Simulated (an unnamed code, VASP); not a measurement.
**Two plane-wave programs on Na3AlO3**

```
Na Al O
1.0
     6.90000    0.00000    0.00000
    -3.45000    5.97558    0.00000
     0.00000    0.00000    4.83000
Na Al O
6 2 6
Direct
  0.64250 0.73000 0.75000
  0.08750 0.35750 0.75000
  0.27000 0.91250 0.75000
  0.35750 0.27000 0.25000
  0.91250 0.64250 0.25000
  0.73000 0.08750 0.25000
  0.66667 0.33333 0.75000
  0.33333 0.66667 0.25000
  0.40500 0.31800 0.75000
  0.68200 0.08700 0.75000
  0.91300 0.59500 0.75000
  0.08700 0.40500 0.25000
  0.59500 0.68200 0.25000
  0.31800 0.91300 0.25000
```

Alike in both runs: task relaxation of cell and atoms; functional PBE; k mesh 2 × 2 × 3; occupations gaussian, width 0.15 eV; no spin polarisation.

|  | VASP | unnamed code |
| --- | --- | --- |
| version | VASP 6.6.1 | unnamed code |
| potentials or method | VASP PAW PBE potentials, release 64 (Na_pv, Al, O) | scalar-relativistic, plane waves, PAW |
| plane-wave cutoff (eV) | 600 | 420 |
| valence electrons in the cell | 84 | 96 |

|  | VASP | unnamed code | unnamed code less VASP |
| --- | --- | --- | --- |
| gap on the k mesh at the Fermi level, each at its own relaxed structure (eV) | 2.07 | 2.07 | -0.001 |
| relaxed volume (Å³/atom) | 14.74 | 14.67 | -0.061 |
| relaxed length of the cell vector where the two differ most in proportion (Å) | 4.986 | 4.947 | -0.0393 |

VASP's potentials hold 84 valence electrons a cell and the unnamed code's 96, so a difference there can come from the potentials and not from the codes.

The k mesh is coarse, so the values compare programs but aren't converged.

Cost of the runs:

- unnamed code: 10 s of wall time on 1 thread of an Intel Xeon 6975P-C (Granite Rapids), started by `dft run input.yaml --threads 1 --pin off --max-ram 2560MiB --backend cpu --events-out ev --progress --plain --runs-dir out`.

Each time is that of a single run on a shared host, so it is rough. The unnamed code's time covers its whole relaxation, of 5 steps. The unnamed code was a development build.
